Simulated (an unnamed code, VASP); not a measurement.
**One calculation of NbTe3, two programs**

```xyz
8
Lattice="9.7936 0.0000 0.0000 -4.8968 8.4815 0.0000 0.0000 0.0000 3.4353" Properties=species:S:1:pos:R:3 pbc="T T T"
Nb    0.0000    5.6543    0.8588
Nb    4.8968    2.8272    2.5765
Te    4.8968    5.0038    0.8588
Te   -1.8850    6.7426    2.5765
Te    3.0118    1.7388    0.8588
Te    0.0000    3.4777    2.5765
Te    6.7818    1.7388    0.8588
Te    1.8850    6.7426    2.5765
```

Alike in both runs: functional PBE; k mesh 3 × 3 × 6; occupations gaussian, width 0.1 eV; no spin polarisation.

The unnamed code relaxed the structure, and its values are those at the end. VASP's run is a single point on that final structure, the one shown.

|  | VASP | unnamed code |
| --- | --- | --- |
| version | VASP 6.6.1 | unnamed code |
| potentials or method | VASP PAW PBE potentials, release 64 (Nb_sv, Te) | scalar-relativistic, plane waves, PAW |
| plane-wave cutoff (eV) | 520 | 420 |
| valence electrons in the cell | 62 | 122 |

VASP gave:

```
gap on the k mesh at the Fermi level (eV) : none
pressure (GPa)                            : 0.1
rms of the force components (eV/Å)        : 0.008
```

**Question.** Which values does the unnamed code return?

**Answer.** gap on the k mesh at the Fermi level (eV): none; pressure (GPa): 0.1; rms of the force components (eV/Å): 0.003.

A gap of «none» marks a metal or a gap that the smearing closes. With one functional, cell and mesh, what is left measures potentials, basis and numerics. VASP's potentials hold 62 valence electrons a cell and the unnamed code's 122, so a difference there can come from the potentials and not from the codes.

Neither program's run includes spin-orbit coupling.

Time and hardware:

- unnamed code: 108 s of wall time on 1 thread of an AMD EPYC 7R43 (Zen 3), started by `dft run input.yaml --threads 1 --pin off --max-ram 2560MiB --backend cpu --events-out ev --progress --plain --runs-dir out`.

Each run was timed once on a host shared with other jobs, which can slow it. The unnamed code's time covers its whole relaxation, of 4 steps. The unnamed code was a development build. These times show the scale of the cost.
